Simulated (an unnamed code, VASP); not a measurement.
**Two plane-wave programs on HfTe6Mo**

```
CELL_PARAMETERS angstrom
0.00000 5.47290 5.47290
5.47290 0.00000 5.47290
5.47290 5.47290 0.00000
ATOMIC_POSITIONS crystal
Hf 0.00000 0.00000 0.00000
Te 0.74578 0.25422 0.25422
Te 0.25422 0.74578 0.74578
Te 0.25422 0.74578 0.25422
Te 0.74578 0.25422 0.74578
Te 0.25422 0.25422 0.74578
Te 0.74578 0.74578 0.25422
Mo 0.50000 0.50000 0.50000
```

Alike in both runs: functional PBE; k mesh 3 × 3 × 3; occupations gaussian, width 0.2 eV; no spin polarisation.

The unnamed code relaxed the structure, and its values are those at the end. VASP's run is a single point on that final structure, the one shown.

|  | VASP | unnamed code |
| --- | --- | --- |
| version | VASP 6.6.1 | unnamed code |
| potentials or method | VASP PAW PBE potentials, release 64 (Hf_pv, Te, Mo_sv) | scalar-relativistic, plane waves, PAW |
| plane-wave cutoff (eV) | 500 | 420 |
| valence electrons in the cell | 60 | 136 |

|  | VASP | unnamed code | unnamed code less VASP |
| --- | --- | --- | --- |
| gap on the k mesh at the Fermi level (eV) | none | none | - |
| pressure (GPa) | -0.2 | -0.1 | +0.08 |
| rms of the force components (eV/Å) | 0.008 | 0.004 | -0.0044 |

A gap of «none» marks a metal or a gap that the smearing closes. With one functional, cell and mesh, what is left measures potentials, basis and numerics. VASP's potentials hold 60 valence electrons a cell and the unnamed code's 136, so a difference there can come from the potentials and not from the codes.

Neither program's run includes spin-orbit coupling.

Time and hardware:

- unnamed code: 45 s of wall time on 1 thread of an Intel Xeon Platinum 8259CL (Skylake/Cascade Lake), started by `dft run input.yaml --threads 1 --pin off --max-ram 2560MiB --backend cpu --events-out ev --progress --plain --runs-dir out`.

Each run was timed once on a shared host, so it is rough. The unnamed code's time covers its whole relaxation, of 6 steps. The unnamed code was a development build.
